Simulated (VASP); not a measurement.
## BiPO: single point with PBE+D3(BJ)

The system is BiPO.

```
Bi P O
1.0
     3.18995    0.00000    0.00000
    -1.59498    2.76258    0.00000
     0.00000    0.00000    5.59036
Bi P O
1 1 1
Direct
  0.66667 0.33333 0.65555
  0.00000 0.00000 0.00000
  0.33333 0.66667 0.42051
```

```
Program                : VASP 6.6.1
Task                   : single point
Functional             : PBE
Dispersion             : D3(BJ)
Potentials or basis    : VASP PAW PBE potentials, release 64 (Bi_d, P, O)
Cutoff                 : 520 eV
k mesh                 : 6 × 6 × 4
Occupations            : gaussian, width 0.1 eV
Spin                   : no spin polarisation
Dipole correction      : no
Further INCAR settings : ALGO = Normal; EDIFF = 1e-06; NBANDS = 20
```

```yaml
Pressure: 19.6 GPa
Largest_force: 1.953 eV/Å
Band_gap_on_the_k_mesh: zero (bands 13 and 14 overlap by 3.20 eV)
Dispersion_energy_per_atom: -0.372 eV
```

Forces on the atoms (eV/Å):
```
Bi   0.000  0.000 -1.308
P    0.000  0.000  1.953
O    0.000  0.000 -0.645
```

Stress tensor (GPa, compression positive):
```
22.28  0.00  0.00
 0.00 22.28  0.00
 0.00  0.00 14.30
```

Levels at points of the mesh, in eV from the Fermi level:
| k point | band 10 | band 11 | band 12 | band 13 | band 14 | band 15 | band 16 | band 17 |
| --- | --- | --- | --- | --- | --- | --- | --- | --- |
| (0.00, 0.00, 0.00) | -2.96 | -2.07 | -1.85 | 2.08 | 2.08 | 5.19 | 6.51 | 6.51 |
| (0.50, 0.00, 0.00) | -5.08 | -3.99 | -3.11 | -0.03 | 0.29 | 2.76 | 4.53 | 4.78 |
| (0.00, 0.00, 0.50) | -2.96 | -2.96 | 0.74 | 2.18 | 2.18 | 4.32 | 6.26 | 6.26 |
| (0.50, 0.00, 0.50) | -3.89 | -3.74 | -2.04 | -1.34 | -0.07 | 2.21 | 4.49 | 5.78 |

Wall time 13 s on 1 thread of AMD EPYC 9R45 96-Core Processor (Zen 5) (shared host), peak memory 0.15 GiB.

Caveat: the k points lie up to 0.38 Å⁻¹ apart, too coarse for converged energies and pressures of a metal; spin-orbit coupling is left out, which moves the levels of the heavy elements; forces of over 1 eV/Å act on the atoms, so gaps and moduli don't describe the material at rest.
